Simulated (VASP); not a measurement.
# Bi4I3BrO4 (P4mm) in VASP: notebook, part 2 of 2

VASP 6.6.1. The steps go on from the part before.

## Step 3: Single point, PBEsol

This run uses another cell than the first one, of 24.03 Å³/atom.

INCAR reads:

```
SYSTEM = Bi4I3BrO4
  ALGO = Normal
  EDIFF = 1E-6
  ENCUT = 520
  GGA = PS
  ISIF = 2
  ISMEAR = 0
  LASPH = .True.
  LCHARG = .False.
  LREAL = .False.
  LWAVE = .False.
  NBANDS = 68
  NELM = 60
  PREC = Accurate
  SIGMA = 0.02
```

KPOINTS reads:

```
k-points
0
Gamma
  4 4 2
  0 0 0
```

POSCAR reads:

```
Bi4I3BrO4
1.0
    3.9546264690     -3.9546264690      0.0000000000
    3.9546264690      3.9546264690      0.0000000000
    0.0000000000      0.0000000000      9.2185138636
Bi I Br O
4 3 1 4
Direct
    0.7500000000      0.2500000000      0.1363781610
    0.2500000000      0.7500000000      0.1363781610
    0.2500000000      0.2500000000      0.8677196039
    0.7500000000      0.7500000000      0.8692008225
    0.7500000000      0.2500000000      0.6700340848
    0.2500000000      0.7500000000      0.6700340848
    0.2500000000      0.2500000000      0.3361224560
    0.7500000000      0.7500000000      0.3036326234
    0.0004415881      0.0004415881      0.0026250006
    0.4995584119      0.4995584119      0.0026250006
    0.0004415881      0.4995584119      0.0026250006
    0.4995584119      0.0004415881      0.0026250006
```

Potentials or basis: VASP PAW PBE potentials, release 64 (Bi_d, I, Br, O).

The run is started by

```sh
> cat potpaw_PBE.64/Bi_d/POTCAR potpaw_PBE.64/I/POTCAR potpaw_PBE.64/Br/POTCAR potpaw_PBE.64/O/POTCAR > POTCAR
> mpirun -np 1 vasp_std > vasp.out
```

OUTCAR:

```text
SYSTEM = Bi4I3BrO4
   EDIFF = 1E-6
   ENCUT = 520
   GGA = PS
   ISIF = 2
   ISMEAR = 0
   LASPH = .True.
   LREAL = .False.
   NELM = 60
   PREC = Accurate

 ion  position               nearest neighbor table
   1  0.750  0.250  0.136-   9 2.33  10 2.33  11 2.33  12 2.33   8 3.19   8 3.19   7 3.35   7 3.35
                             4 3.73   4 3.73   3 3.74   3 3.74
   2  0.250  0.750  0.136-   9 2.33  10 2.33  11 2.33  12 2.33   8 3.19   8 3.19   7 3.35   7 3.35
                             4 3.73   4 3.73   3 3.74   3 3.74
   3  0.250  0.250  0.868-   9 2.33  10 2.33  11 2.33  12 2.33   5 3.34   6 3.34   6 3.34   5 3.34
                             2 3.74   1 3.74   1 3.74   2 3.74
   4  0.750  0.750  0.869-   9 2.33  10 2.33  11 2.33  12 2.33   5 3.35   6 3.35   5 3.35   6 3.35
                             1 3.73   1 3.73   2 3.73   2 3.73
   5  0.750  0.250  0.670-   3 3.34   3 3.34   4 3.35   4 3.35
   6  0.250  0.750  0.670-   3 3.34   3 3.34   4 3.35   4 3.35
   7  0.250  0.250  0.336-   1 3.35   2 3.35   2 3.35   1 3.35
   8  0.750  0.750  0.304-   1 3.19   2 3.19   1 3.19   2 3.19
   9  0.000  0.000  0.003-   1 2.33   2 2.33   4 2.33   3 2.33
  10  0.500  0.500  0.003-   1 2.33   2 2.33   4 2.33   3 2.33
  11  0.000  0.500  0.003-   1 2.33   2 2.33   4 2.33   3 2.33
  12  0.500  0.000  0.003-   1 2.33   2 2.33   4 2.33   3 2.33

  LATTYP: Found a simple tetragonal cell.
 ALAT       =     5.5926863866
 C/A-ratio  =     1.6483158944

  Lattice vectors:

 A1 = (   3.9546264690,  -3.9546264690,   0.0000000000)
 A2 = (   3.9546264690,   3.9546264690,   0.0000000000)
 A3 = (   0.0000000000,   0.0000000000,   9.2185138636)

Analysis of symmetry for initial positions (statically):
=====================================================================
 Subroutine PRICEL returns:
 Original cell was already a primitive cell.

 Routine SETGRP: Setting up the symmetry group for a
 simple tetragonal supercell.

 Subroutine GETGRP returns: Found  8 space group operations
 (whereof  2 operations were pure point group operations)
 out of a pool of 16 trial point group operations.

The static configuration has the point symmetry C_1h.
 The point group associated with its full space group is C_4v.

Analysis of symmetry for dynamics (positions and initial velocities):
=====================================================================
 Subroutine PRICEL returns:
 Original cell was already a primitive cell.

 Routine SETGRP: Setting up the symmetry group for a
 simple tetragonal supercell.

 Subroutine GETGRP returns: Found  8 space group operations
 (whereof  2 operations were pure point group operations)
 out of a pool of 16 trial point group operations.

The dynamic configuration has the point symmetry C_1h.
 The point group associated with its full space group is C_4v.

 Subroutine INISYM returns: Found  8 space group operations
 (whereof  2 operations are pure point group operations),
 and found     1 'primitive' translations

[... 82 lines left out ...]
  0.500000  0.500000  0.500000      1.000000
   k-points           NKPTS =     12   k-points in BZ     NKDIM =     12   number of bands    NBANDS=     68
   number of dos      NEDOS =    301   number of ions     NIONS =     12
   total plane-waves  NPLWV = 123480
   dimension x,y,z NGX =    42 NGY =   42 NGZ =   70
   dimension x,y,z NGXF=    84 NGYF=   84 NGZF=  140
   ions per type =               4   3   1   4
   NGX,Y,Z   is equivalent  to a cutoff of  12.48, 12.48, 12.62 a.u.
   NGXF,Y,Z  is equivalent  to a cutoff of  24.97, 24.97, 25.25 a.u.
 SYSTEM =  Bi4I3BrO4
   PREC   = accura    normal or accurate (medium, high low for compatibility)
   ISTART =      0    job   : 0-new  1-cont  2-samecut
   ICHARG =      2    charge: 1-file 2-atom 10-const
   ISPIN  =      1    spin polarized calculation?
   LNONCOLLINEAR =      F non collinear calculations
   LSORBIT =      F    spin-orbit coupling
   LASPH  =      T    aspherical Exc in radial PAW
   ENCUT  =  520.0 eV  38.22 Ry    6.18 a.u.  10.40 10.40 17.14*2*pi/ulx,y,z
   NELM   =     60;   NELMIN=  2; NELMDL= -5     # of ELM steps
   EDIFF  = 0.1E-05   stopping-criterion for ELM
   LREAL  =      F    real-space projection
   EDIFFG = 0.1E-04   stopping-criterion for IOM
   NSW    =      0    number of steps for IOM
   IBRION =     -1    ionic relax: 0-MD 1-quasi-New 2-CG
   NFREE  =      0    steps in history (QN), initial steepest desc. (CG)
   ISIF   =      2    stress and relaxation
   ISYM   =      2    0-nonsym 1-usesym 2-fastsym
   POTIM  = 0.5000    time-step for ionic-motion
   TEBEG  =    0.0;   TEEND  =   0.0 temperature during run
   PSTRESS=    0.0 pullay stress
   NELECT =     112.0000    total number of electrons
   NUPDOWN=      -1.0000    fix difference up-down
   EMIN   =  10.00;   EMAX   =-10.00  energy-range for DOS
   EFERMI =   0.00;   METHOD = LEGACY
   ISMEAR =     0;   SIGMA  =   0.02  broadening in eV -4-tet -1-fermi 0-gaus
   EFERMI_NEDOS =   21; number of points for ismear=-14 and -15
   IALGO  =     38    algorithm
   IMIX   =      4    mixing-type and parameters
     AMIX     =   0.40;   BMIX     =  1.00
     AMIX_MAG =   1.60;   BMIX_MAG =  1.00
  volume/ion in A,a.u.               =      24.03       162.15
  Fermi-wavevector in a.u.,A,eV,Ry     =   1.194484  2.257247 19.412674  1.426791
  Thomas-Fermi vector in A             =   2.330473
   LORBIT       =      0    0 simple, 1 ext, 2 COOP (PROOUT), +10 PAW based schemes
   GGA     = PS    functional components
   LHFCALC =     F    Hartree Fock is set to
   AEXX    =    0.0000 exact exchange contribution
   IVDW    =     0    specifies the selected vdW correction
   LEPSILON=     F    determine dielectric tensor
   LRPA    =     F    only Hartree local field effects (RPA)
 non-spin polarized calculation
 Gauss-broadening in eV      SIGMA  =   0.02
  energy-cutoff  :      520.00
  volume of cell :      288.34
 maximum number of plane-waves:      7778
 NGX is ok and might be reduce to    42
   NGX = 21   NGY = 21   NGZ = 35

 number of electron     112.0000018 magnetization

 Free energy of the ion-electron system (eV)
  ---------------------------------------------------
  ext. energy  EPLUGINS =         0.00000000
  ---------------------------------------------------
  free energy    TOTEN  =       -57.80213740 eV

  energy without entropy =      -57.80213740  energy(sigma->0) =      -57.80213740

 E-fermi :   4.8514     XC(G=0):  -9.7701

 val. band max:        4.6867171700   @ k =   0.5000   0.5000   0.0000
 cond. band min:       6.2310980145   @ k =   0.0000   0.0000   0.5000
 fundamental gap:      1.5443808445
 Fermi energy:         4.8514059819

 k-point     1 :       0.0000    0.0000    0.0000
  band No.  band energies     occupation
      1     -17.9510      2.00000
      2     -17.9422      2.00000
      3     -17.9422      2.00000
      4     -17.7753      2.00000
      5     -17.7753      2.00000
      6     -17.7752      2.00000
[... 841 lines left out ...]
     67       9.3339      0.00000
     68       9.3698      0.00000

------------------------ aborting loop because EDIFF is reached ----------------------------------------

  FORCE on cell =-STRESS in cart. coord.  units (eV):
  Direction    XX          YY          ZZ          XY          YZ          ZX
  --------------------------------------------------------------------------------------
  -------------------------------------------------------------------------------------
  Total        0.1226929      0.1226929      0.1568649      0.0000000     -0.0000000      0.0000000
  in kB        0.6817549      0.6817549      0.8716349      0.0000000     -0.0000000      0.0000000
  external PRESSURE =       0.7450483 kB  Pullay stress =       0.0000000 kB

 VOLUME and BASIS-vectors are now :
 -----------------------------------------------------------------------------
  energy-cutoff  :      520.00
  volume of cell :      288.34
      direct lattice vectors                 reciprocal lattice vectors
     3.954626469 -3.954626469  0.000000000     0.126434191 -0.126434191  0.000000000
     3.954626469  3.954626469  0.000000000     0.126434191  0.126434191  0.000000000
     0.000000000  0.000000000  9.218513864     0.000000000  0.000000000  0.108477355

 POSITION                                       TOTAL-FORCE (eV/Angst)
 -----------------------------------------------------------------------------------
      3.95463     -1.97731      1.25720         0.000000      0.000000      0.048441
      3.95463      1.97731      1.25720         0.000000      0.000000      0.048441
      1.97731      0.00000      7.99909         0.000000      0.000000     -0.047589
      5.93194      0.00000      8.01274         0.000000      0.000000     -0.044039
      3.95463     -1.97731      6.17672         0.000000      0.000000     -0.003510
      3.95463      1.97731      6.17672         0.000000     -0.000000     -0.003510
      1.97731      0.00000      3.09855         0.000000      0.000000      0.005469
      5.93194      0.00000      2.79904         0.000000     -0.000000      0.004740
      0.00349      0.00000      0.02420         0.001092      0.000000     -0.002111
      3.95113      0.00000      0.02420        -0.001092      0.000000     -0.002111
      1.97731      1.97382      0.02420         0.000000     -0.001092     -0.002111
      1.97731     -1.97382      0.02420         0.000000      0.001092     -0.002111
 -----------------------------------------------------------------------------------
    total drift:                                0.000000      0.000000     -0.000555

  FREE ENERGIE OF THE ION-ELECTRON SYSTEM (eV)
  ---------------------------------------------------
  free  energy   TOTEN  =       -57.8021373954 eV

  energy  without entropy=      -57.8021373954  energy(sigma->0) =      -57.80213740
```

Run time: 4 min. Hardware: 1 thread of Intel Xeon Platinum 8488C (Sapphire Rapids), shared host; peak memory 0.47 GiB.

What came out:

- Free energy: -57.8021 eV
- Pressure: 0.1 GPa
- Largest force: 0.048 eV/Å
- Band gap on the k mesh: 1.54 eV (least direct gap 1.99 eV)

Forces on the atoms (eV/Å):
```
Bi   0.000  0.000  0.048
Bi   0.000  0.000  0.048
Bi   0.000  0.000 -0.048
Bi   0.000  0.000 -0.044
I    0.000  0.000 -0.004
I    0.000  0.000 -0.004
I    0.000  0.000  0.005
Br   0.000  0.000  0.005
O    0.001  0.000 -0.002
O   -0.001  0.000 -0.002
O    0.000 -0.001 -0.002
O    0.000  0.001 -0.002
```

Levels at points of the mesh, in eV from the valence-band top:
| k point | band 52 | band 53 | band 54 | band 55 | band 56 | band 57 | band 58 | band 59 | band 60 | band 61 |
| --- | --- | --- | --- | --- | --- | --- | --- | --- | --- | --- |
| (0.00, 0.00, 0.00) | -0.99 | -0.90 | -0.89 | -0.59 | -0.59 | 1.57 | 2.42 | 2.42 | 2.57 | 3.99 |
| (0.50, 0.00, 0.00) | -0.91 | -0.68 | -0.60 | -0.49 | -0.49 | 2.57 | 2.58 | 3.66 | 3.74 | 3.85 |
| (0.50, 0.50, 0.00) | -0.57 | -0.39 | -0.39 | -0.02 | 0.00 | 3.52 | 3.95 | 3.95 | 4.00 | 4.15 |
| (0.00, 0.00, 0.50) | -1.12 | -1.01 | -0.47 | -0.45 | -0.45 | 1.54 | 2.07 | 2.96 | 2.96 | 4.00 |
| (0.50, 0.00, 0.50) | -1.21 | -0.95 | -0.59 | -0.49 | -0.45 | 2.50 | 2.58 | 3.63 | 3.66 | 4.31 |
| (0.50, 0.50, 0.50) | -0.60 | -0.41 | -0.41 | -0.02 | 0.00 | 3.43 | 3.83 | 3.83 | 3.87 | 4.17 |

Caveat: the PAW data sets were made with another functional, which shifts forces and pressure a little; spin-orbit coupling is left out, which moves the levels of the heavy elements; this functional lacks dispersion, which binds the layers, so the pressure and a relaxed spacing across them are unreliable. A k mesh can miss the band edges.
